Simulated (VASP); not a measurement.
# Pt2Cl (P6/mmm) in VASP: further runs

Pt2Cl is run at these levels: PBE; tasks: single point.

Program: VASP 6.6.1. These are calculated values, not measurements. Logs are shortened: lines on timing, memory, paths and dates and some standing lists are left out, and cuts for length are marked.

## Step 1: The cell of the first run

The structure is hexagonal, space group P6/mmm (No. 191). Conventional cell: a = 2.769 Å, b = 2.769 Å, c = 7.398 Å, α = 90.00°, β = 90.00°, γ = 120.00°. Pt (site symmetry 6mm) has 1 Cl at 2.43 Å and 7 Pt at 2.54 to 2.77 Å within 3.2 Å. Within 3.2 Å of Cl (site symmetry 6/mmm) lie 2 Pt at 2.43 Å and 6 Cl at 2.77 Å.

## Step 2: Single point, PBE (16.38 Å³/atom)

The input, INCAR:

```
SYSTEM = Pt2Cl
PREC = Accurate
ENCUT = 500
EDIFF = 1E-6
ISMEAR = 0
SIGMA = 0.1
LREAL = .FALSE.
LASPH = .TRUE.
NELM = 120
ALGO = Normal
ISIF = 2
LWAVE = .FALSE.
LCHARG = .FALSE.
GGA = PE
NBANDS = 20
GGA_COMPAT = .FALSE.
```

The input, KPOINTS:

```
regular mesh
0
G
  12 12 6
  0 0 0
```

The input, POSCAR:

```
Pt2Cl
1.0
    2.7693565600      0.0000000000      0.0000000000
   -1.3846782800      2.3983331331      0.0000000000
    0.0000000000      0.0000000000      7.3976072041
Pt Cl
2 1
Direct
    0.0000000000      0.0000000000      0.3286270394
    0.0000000000      0.0000000000      0.6713729606
    0.0000000000      0.0000000000      0.0000000000
```

Potentials or basis: VASP PAW PBE potentials, release 64 (Pt, Cl).

On the command line:

```bash
cat potpaw_PBE.64/Pt/POTCAR potpaw_PBE.64/Cl/POTCAR > POTCAR
mpirun -np 1 vasp_std > vasp.out
```

OUTCAR:

```text
SYSTEM = Pt2Cl
   PREC = Accurate
   ENCUT = 500
   EDIFF = 1E-6
   ISMEAR = 0
   LREAL = .FALSE.
   LASPH = .TRUE.
   NELM = 120
   ISIF = 2
   GGA = PE

 ion  position               nearest neighbor table
   1  0.000  0.000  0.329-   3 2.43   2 2.54
   2  0.000  0.000  0.671-   3 2.43   1 2.54
   3  0.000  0.000  0.000-   1 2.43   2 2.43

  LATTYP: Found a hexagonal cell.
 ALAT       =     2.7693565600
 C/A-ratio  =     2.6712368176

  Lattice vectors:

 A1 = (   2.7693565600,   0.0000000000,   0.0000000000)
 A2 = (  -1.3846782800,   2.3983331331,   0.0000000000)
 A3 = (   0.0000000000,   0.0000000000,   7.3976072041)

Analysis of symmetry for initial positions (statically):
=====================================================================
 Subroutine PRICEL returns:
 Original cell was already a primitive cell.

 Routine SETGRP: Setting up the symmetry group for a
 hexagonal supercell.

 Subroutine GETGRP returns: Found 24 space group operations
 (whereof 24 operations were pure point group operations)
 out of a pool of 24 trial point group operations.

The static configuration has the point symmetry D_6h.

Analysis of symmetry for dynamics (positions and initial velocities):
=====================================================================
 Subroutine PRICEL returns:
 Original cell was already a primitive cell.

 Routine SETGRP: Setting up the symmetry group for a
 hexagonal supercell.

 Subroutine GETGRP returns: Found 24 space group operations
 (whereof 24 operations were pure point group operations)
 out of a pool of 24 trial point group operations.

The dynamic configuration has the point symmetry D_6h.

 Subroutine INISYM returns: Found 24 space group operations
 (whereof 24 operations are pure point group operations),
 and found     1 'primitive' translations

----------------------------------------------------------------------------------------

                                     Primitive cell

  volume of cell :      49.1337

  direct lattice vectors                    reciprocal lattice vectors
     2.769356560  0.000000000  0.000000000     0.361094709  0.208478127  0.000000000
    -1.384678280  2.398333133  0.000000000     0.000000000  0.416956254  0.000000000
     0.000000000  0.000000000  7.397607204     0.000000000  0.000000000  0.135178845

  length of vectors
     2.769356560  2.769356560  7.397607204     0.416956254  0.416956254  0.135178845

  position of ions in fractional coordinates (direct lattice)
     0.000000000  0.000000000  0.328627039
     0.000000000  0.000000000  0.671372961
     0.000000000  0.000000000  0.000000000

  ion indices of the primitive-cell ions
   primitive index   ion index
                 1           1
                 2           2
                 3           3

----------------------------------------------------------------------------------------

 KPOINTS: regular mesh

Automatic generation of k-mesh.
 Grid dimensions read from file:
 generate k-points for:   12   12    6

 Generating k-lattice:

  Cartesian coordinates                     Fractional coordinates (reciprocal lattice)
     0.030091226  0.017373177  0.000000000     0.083333333 -0.000000000  0.000000000
     0.000000000  0.034746355  0.000000000     0.000000000  0.083333333  0.000000000
     0.000000000  0.000000000  0.022529808     0.000000000  0.000000000  0.166666667

  Length of vectors
     0.034746355  0.034746355  0.022529808

  Shift w.r.t. Gamma in fractional coordinates (k-lattice)
     0.000000000  0.000000000  0.000000000

 Subroutine IBZKPT returns following result:
 ===========================================

 Found     76 irreducible k-points:

 Following reciprocal coordinates:
            Coordinates               Weight
  0.000000  0.000000  0.000000      1.000000
  0.083333 -0.000000  0.000000      6.000000
  0.166667 -0.000000  0.000000      6.000000
  0.250000  0.000000  0.000000      6.000000
  0.333333  0.000000  0.000000      6.000000
  0.416667 -0.000000  0.000000      6.000000
[... 16 lines left out ...]
  0.250000  0.000000  0.166667     12.000000
  0.333333  0.000000  0.166667     12.000000
 [... further k-points ...]
   k-points           NKPTS =     76   k-points in BZ     NKDIM =     76   number of bands    NBANDS=     20
   number of dos      NEDOS =    301   number of ions     NIONS =      3
   total plane-waves  NPLWV =  21600
   dimension x,y,z NGX =    20 NGY =   20 NGZ =   54
   dimension x,y,z NGXF=    40 NGYF=   40 NGZF=  108
   ions per type =               2   1
   NGX,Y,Z   is equivalent  to a cutoff of  12.01, 12.01, 12.14 a.u.
   NGXF,Y,Z  is equivalent  to a cutoff of  24.01, 24.01, 24.27 a.u.
 SYSTEM =  Pt2Cl
   PREC   = accura    normal or accurate (medium, high low for compatibility)
   ISTART =      0    job   : 0-new  1-cont  2-samecut
   ICHARG =      2    charge: 1-file 2-atom 10-const
   ISPIN  =      1    spin polarized calculation?
   LNONCOLLINEAR =      F non collinear calculations
   LSORBIT =      F    spin-orbit coupling
   LASPH  =      T    aspherical Exc in radial PAW
   ENCUT  =  500.0 eV  36.75 Ry    6.06 a.u.   5.05  5.05 13.49*2*pi/ulx,y,z
   NELM   =    120;   NELMIN=  2; NELMDL= -5     # of ELM steps
   EDIFF  = 0.1E-05   stopping-criterion for ELM
   LREAL  =      F    real-space projection
   EDIFFG = 0.1E-04   stopping-criterion for IOM
   NSW    =      0    number of steps for IOM
   IBRION =     -1    ionic relax: 0-MD 1-quasi-New 2-CG
   NFREE  =      0    steps in history (QN), initial steepest desc. (CG)
   ISIF   =      2    stress and relaxation
   ISYM   =      2    0-nonsym 1-usesym 2-fastsym
   POTIM  = 0.5000    time-step for ionic-motion
   TEBEG  =    0.0;   TEEND  =   0.0 temperature during run
   PSTRESS=    0.0 pullay stress
   NELECT =      27.0000    total number of electrons
   NUPDOWN=      -1.0000    fix difference up-down
   EMIN   =  10.00;   EMAX   =-10.00  energy-range for DOS
   EFERMI =   0.00;   METHOD = LEGACY
   ISMEAR =     0;   SIGMA  =   0.10  broadening in eV -4-tet -1-fermi 0-gaus
   EFERMI_NEDOS =   21; number of points for ismear=-14 and -15
   IALGO  =     38    algorithm
   IMIX   =      4    mixing-type and parameters
     AMIX     =   0.40;   BMIX     =  1.00
     AMIX_MAG =   1.60;   BMIX_MAG =  1.00
  volume/ion in A,a.u.               =      16.38       110.52
  Fermi-wavevector in a.u.,A,eV,Ry     =   1.340920  2.533971 24.464179  1.798066
  Thomas-Fermi vector in A             =   2.469195
   LORBIT       =      0    0 simple, 1 ext, 2 COOP (PROOUT), +10 PAW based schemes
   GGA     = PE    functional components
   LHFCALC =     F    Hartree Fock is set to
   AEXX    =    0.0000 exact exchange contribution
   IVDW    =     0    specifies the selected vdW correction
   LEPSILON=     F    determine dielectric tensor
   LRPA    =     F    only Hartree local field effects (RPA)
 non-spin polarized calculation
 Gauss-broadening in eV      SIGMA  =   0.10
  energy-cutoff  :      500.00
  volume of cell :       49.13
 maximum number of plane-waves:      1281
   NGX = 11   NGY = 11   NGZ = 27

 number of electron      27.0000011 magnetization

 Free energy of the ion-electron system (eV)
  ---------------------------------------------------
  ext. energy  EPLUGINS =         0.00000000
  ---------------------------------------------------
  free energy    TOTEN  =       -13.34250351 eV

  energy without entropy =      -13.33179411  energy(sigma->0) =      -13.33714881

 E-fermi :   8.5032     XC(G=0): -12.2181

 val. band max:        8.4728087726   @ k =   0.4167  -0.0000   0.5000
 cond. band min:       8.5121695733   @ k =   0.5000   0.0000   0.5000
 fundamental gap:      0.0393608007
 Fermi energy:         8.5032039792

 k-point     1 :       0.0000    0.0000    0.0000
  band No.  band energies     occupation
      1      -9.0971      2.00000
      2       0.5872      2.00000
      3       0.6059      2.00000
      4       2.3786      2.00000
      5       3.5430      2.00000
      6       5.3137      2.00000
[... 12 lines left out ...]
     19      19.6446      0.00000
     20      22.2009      0.00000

 k-point     2 :       0.0833   -0.0000    0.0000
  band No.  band energies     occupation
      1      -8.9802      2.00000
      2       0.7656      2.00000
      3       0.8414      2.00000
      4       2.5666      2.00000
      5       3.5808      2.00000
      6       5.1752      2.00000
[... 12 lines left out ...]
     19      19.8291      0.00000
     20      21.6165      0.00000

 k-point     3 :       0.1667   -0.0000    0.0000
  band No.  band energies     occupation
      1      -8.6406      2.00000
      2       1.1814      2.00000
      3       1.5322      2.00000
      4       3.0871      2.00000
      5       3.6528      2.00000
      6       4.8768      2.00000
[... 12 lines left out ...]
     19      19.9756      0.00000
     20      21.9065      0.00000

 k-point     4 :       0.2500    0.0000    0.0000
  band No.  band energies     occupation
      1      -8.1178      2.00000
      2       1.7236      2.00000
      3       2.3293      2.00000
      4       3.4889      2.00000
      5       3.5366      2.00000
      6       4.5617      2.00000
[... 12 lines left out ...]
     19      19.2565      0.00000
     20      21.5907      0.00000

 k-point     5 :       0.3333    0.0000    0.0000
  band No.  band energies     occupation
      1      -7.4977      2.00000
      2       2.2847      2.00000
      3       2.5400      2.00000
      4       2.7184      2.00000
      5       3.4557      2.00000
      6       4.1692      2.00000
[... 12 lines left out ...]
     19      18.1307      0.00000
     20      18.6670      0.00000
[... 353 lines left out ...]
      6       5.1759      2.00000
[... 12 lines left out ...]
     19      20.1894      0.00000
     20      21.6252      0.00000

 k-point    22 :       0.1667   -0.0000    0.1667
  band No.  band energies     occupation
      1      -8.6359      2.00000
      2       0.7785      2.00000
      3       1.8892      2.00000
      4       2.9950      2.00000
      5       3.8976      2.00000
      6       4.8808      2.00000
[... 12 lines left out ...]
     19      20.0796      0.00000
     20      21.9293      0.00000

 k-point    23 :       0.2500    0.0000    0.1667
  band No.  band energies     occupation
      1      -8.1130      2.00000
      2       1.4019      2.00000
      3       2.5389      2.00000
      4       3.4674      2.00000
      5       3.6153      2.00000
      6       4.6161      2.00000
[... 12 lines left out ...]
     19      19.2369      0.00000
     20      21.7791      0.00000

 k-point    24 :       0.3333    0.0000    0.1667
  band No.  band energies     occupation
      1      -7.4926      2.00000
      2       1.9672      2.00000
      3       2.6652      2.00000
      4       2.7700      2.00000
      5       3.4106      2.00000
      6       4.0647      2.00000
[... 12 lines left out ...]
     19      18.1993      0.00000
     20      19.1950      0.00000

 [... further k-points ...]

------------------------ aborting loop because EDIFF is reached ----------------------------------------

  FORCE on cell =-STRESS in cart. coord.  units (eV):
  Direction    XX          YY          ZZ          XY          YZ          ZX
  --------------------------------------------------------------------------------------
  -------------------------------------------------------------------------------------
  Total        1.3643820      1.3643820      1.3000629      0.0000000     -0.0000000      0.0000000
  in kB       44.4904630     44.4904630     42.3931132      0.0000000     -0.0000000      0.0000000
  external PRESSURE =      43.7913464 kB  Pullay stress =       0.0000000 kB

 VOLUME and BASIS-vectors are now :
 -----------------------------------------------------------------------------
  energy-cutoff  :      500.00
  volume of cell :       49.13
      direct lattice vectors                 reciprocal lattice vectors
     2.769356560  0.000000000  0.000000000     0.361094709  0.208478127  0.000000000
    -1.384678280  2.398333133  0.000000000     0.000000000  0.416956254  0.000000000
     0.000000000  0.000000000  7.397607204     0.000000000  0.000000000  0.135178845

 POSITION                                       TOTAL-FORCE (eV/Angst)
 -----------------------------------------------------------------------------------
      0.00000      0.00000      2.43105        -0.000000     -0.000000      0.024757
      0.00000      0.00000      4.96655         0.000000      0.000000     -0.024757
      0.00000      0.00000      0.00000         0.000000      0.000000      0.000000
 -----------------------------------------------------------------------------------
    total drift:                               -0.000000      0.000000      0.000000

  FREE ENERGIE OF THE ION-ELECTRON SYSTEM (eV)
  ---------------------------------------------------
  free  energy   TOTEN  =       -13.3425035134 eV

  energy  without entropy=      -13.3317941103  energy(sigma->0) =      -13.33714881
```

Wall time 90 s (1 thread of Intel Xeon 8481C, shared host); peak memory 0.2 GiB.

What came out:

- Free energy: -13.3425 eV
- Pressure: 4.4 GPa
- Largest force: 0.025 eV/Å
- Band gap on the k mesh: zero (an odd number of electrons rules out a gap without spin polarisation)

Forces in eV/Å, atoms in the order of the input:
```
Pt   0.000  0.000  0.025
Pt   0.000  0.000 -0.025
Cl   0.000  0.000  0.000
```

Stress tensor (GPa, compression positive):
```
4.45 0.00 0.00
0.00 4.45 0.00
0.00 0.00 4.24
```

Levels at points of the mesh, in eV from the Fermi level:
```csv
k point,band 9,band 10,band 11,band 12,band 13,band 14,band 15,band 16,band 17,band 18
"(0.00, 0.00, 0.00)",-2.91,-1.84,-1.84,-0.44,-0.44,0.70,0.70,2.51,4.34,10.75
"(0.50, 0.00, 0.00)",-2.75,-1.00,-0.77,0.39,0.52,1.62,1.84,3.35,4.97,7.82
"(0.00, 0.00, 0.50)",-2.91,-1.66,-1.66,-0.86,-0.86,-0.14,0.97,0.97,6.44,9.68
"(0.50, 0.00, 0.50)",-1.99,-1.36,-0.08,0.01,0.39,0.52,0.55,4.10,4.98,6.79
```

Caveat: the cell stands under pressure; spin-orbit coupling is left out, which moves the levels of the heavy elements.

## Step 3: Single point, PBE

The input, INCAR:

```
PREC = Accurate
ENCUT = 500
EDIFF = 1E-6
ISMEAR = 0
SIGMA = 0.2
LREAL = False
LASPH = True
NELM = 120
ALGO = Normal
ISIF = 2
LWAVE = False
LCHARG = False
GGA = PE
NBANDS = 36
GGA_COMPAT = False
```

The input, KPOINTS:

```
Automatic mesh
0
Gamma
  4 4 2
```

The input, POSCAR:

```
Pt2Cl
1.0
    4.5652191692     -0.0000000030      0.0000000000
   -2.2826095820      3.9535957759      0.0000000000
    0.0000000000      0.0000000000      7.4553632026
Pt Cl
4 2
Direct
    0.3333333333      0.6666666667      0.1663195365
    0.3333333333      0.6666666667      0.8336804635
    0.6666666667      0.3333333333      0.8336804635
    0.6666666667      0.3333333333      0.1663195365
    0.3333333333      0.6666666667      0.5000000000
    0.6666666667      0.3333333333      0.5000000000
```

Potentials or basis: VASP PAW PBE potentials, release 64 (Pt, Cl).

On the command line:

```bash
cat potpaw_PBE.64/Pt/POTCAR potpaw_PBE.64/Cl/POTCAR > POTCAR
mpirun -np 1 vasp_std > vasp.out
```

OUTCAR:

```text
PREC = Accurate
   ENCUT = 500
   EDIFF = 1E-6
   ISMEAR = 0
   LREAL = False
   LASPH = True
   NELM = 120
   ISIF = 2
   GGA = PE

 ion  position               nearest neighbor table
   1  0.333  0.667  0.166-   2 2.48   5 2.49   4 2.64   4 2.64   4 2.64
   2  0.333  0.667  0.834-   1 2.48   5 2.49   3 2.64   3 2.64   3 2.64
   3  0.667  0.333  0.834-   4 2.48   6 2.49   2 2.64   2 2.64   2 2.64
   4  0.667  0.333  0.166-   3 2.48   6 2.49   1 2.64   1 2.64   1 2.64
   5  0.333  0.667  0.500-   1 2.49   2 2.49   6 2.64   6 2.64   6 2.64
   6  0.667  0.333  0.500-   3 2.49   4 2.49   5 2.64   5 2.64   5 2.64

[... 500 lines left out ...]
  -------------------------------------------------------------------------------------
  Total        0.0141388      0.0141388     -1.0133693      0.0000000      0.0000000      0.0000000
  in kB        0.1683448      0.1683448    -12.0657860      0.0000000      0.0000000      0.0000000
  external PRESSURE =      -3.9096988 kB  Pullay stress =       0.0000000 kB

 VOLUME and BASIS-vectors are now :
 -----------------------------------------------------------------------------
  energy-cutoff  :      500.00
  volume of cell :      134.56
      direct lattice vectors                 reciprocal lattice vectors
     4.565219169 -0.000000003  0.000000000     0.219047534  0.126467152  0.000000000
    -2.282609582  3.953595776  0.000000000     0.000000000  0.252934305  0.000000000
     0.000000000  0.000000000  7.455363203     0.000000000  0.000000000  0.134131628

 POSITION                                       TOTAL-FORCE (eV/Angst)
 -----------------------------------------------------------------------------------
      0.00000      2.63573      1.23997        -0.000000     -0.000000      0.010590
      0.00000      2.63573      6.21539        -0.000000      0.000000     -0.010590
      2.28261      1.31787      6.21539         0.000000     -0.000000     -0.010590
      2.28261      1.31787      1.23997         0.000000      0.000000      0.010590
      0.00000      2.63573      3.72768         0.000000      0.000000     -0.000000
      2.28261      1.31787      3.72768        -0.000000     -0.000000      0.000000
 -----------------------------------------------------------------------------------
    total drift:                                0.000000      0.000000      0.000000

  FREE ENERGIE OF THE ION-ELECTRON SYSTEM (eV)
  ---------------------------------------------------
  free  energy   TOTEN  =       -24.6414641732 eV

  energy  without entropy=      -24.5474521148  energy(sigma->0) =      -24.59445814
```

It took 36 s on 1 thread of Intel Xeon 8481C, shared host; peak memory 0.25 GiB.

Results:

* Free energy: -24.6415 eV
* Pressure: -0.4 GPa
* Largest force: 0.011 eV/Å
* Band gap on the k mesh: zero (bands 27 and 28 overlap by 0.60 eV)

Forces on the atoms (eV/Å):
```
Pt   0.000  0.000  0.011
Pt   0.000  0.000 -0.011
Pt   0.000  0.000 -0.011
Pt   0.000  0.000  0.011
Cl   0.000  0.000  0.000
Cl   0.000  0.000  0.000
```

Levels at points of the mesh, in eV from the Fermi level:
| k point | band 25 | band 26 | band 27 | band 28 | band 29 | band 30 |
| --- | --- | --- | --- | --- | --- | --- |
| (0.00, 0.00, 0.00) | -0.73 | -0.73 | -0.44 | -0.44 | 2.23 | 3.60 |
| (0.50, 0.00, 0.00) | -0.41 | -0.09 | -0.02 | 0.10 | 0.66 | 0.73 |
| (0.00, 0.00, 0.50) | -1.44 | -0.83 | 0.16 | 0.16 | 0.42 | 0.49 |
| (0.50, 0.00, 0.50) | -0.44 | -0.34 | -0.19 | 0.37 | 0.59 | 0.65 |

Caveat: the k points lie up to 0.42 Å⁻¹ apart, too coarse for converged energies and pressures of a metal; spin-orbit coupling is left out, which moves the levels of the heavy elements.

The gap in the log of VASP goes by the Fermi energy; the results here count the filled bands.